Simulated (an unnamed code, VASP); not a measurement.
**Two plane-wave programs on SnPb3Se4**

```
CELL_PARAMETERS angstrom
4.38169 2.52977 3.58903
-4.38169 2.52977 3.58903
0.00000 -5.05954 3.58903
ATOMIC_POSITIONS crystal
Sn 0.98518 0.98518 0.98518
Pb 0.99702 0.49702 0.49702
Pb 0.49702 0.49702 0.99702
Pb 0.49702 0.99702 0.49702
Se 0.50254 0.50254 0.50254
Se 0.52101 0.00177 0.00177
Se 0.00177 0.00177 0.52101
Se 0.00177 0.52101 0.00177
```

Change from the starting cell: the structure that the rattled cell fell into.

Alike in both runs: functional PBE; k mesh 6 × 6 × 6; occupations gaussian, width 0.01 eV; no spin polarisation.

The unnamed code relaxed the structure, and its values are those at the end. VASP's run is a single point on that final structure, the one shown.

|  | VASP | unnamed code |
| --- | --- | --- |
| version | VASP 6.6.1 | unnamed code |
| potentials or method | VASP PAW PBE potentials, release 64 (Sn_d, Pb_d, Se) | scalar-relativistic, plane waves, PAW |
| plane-wave cutoff (eV) | 520 | 420 |
| valence electrons in the cell | 80 | 120 |

The unnamed code gave:

```
gap on the k mesh at the Fermi level (eV) : 0.13
least direct gap on the mesh (eV)         : 0.13
pressure (GPa)                            : 0.0
rms of the force components (eV/Å)        : 0.001
```

**Question.** Which values does VASP return?

**Answer.** gap on the k mesh at the Fermi level (eV): 0.13; least direct gap on the mesh (eV): 0.13; pressure (GPa): 0.0; rms of the force components (eV/Å): 0.003.

VASP's potentials hold 80 valence electrons a cell and the unnamed code's 120, so a difference there can come from the potentials and not from the codes.

Neither program's run includes spin-orbit coupling.

Run times:

- unnamed code: 8.7 s of wall time on 4 threads of an AMD EPYC 9R45 (Zen 5), started by `dft run input.yaml --threads 4 --pin off --max-ram 8192MiB --backend cpu --events-out ev --progress --plain --runs-dir out`.

Each run was timed once on a host shared with other jobs, which can slow it. The unnamed code's time covers its whole relaxation, of 2 steps. The unnamed code was a development build. These times show the scale of the cost.
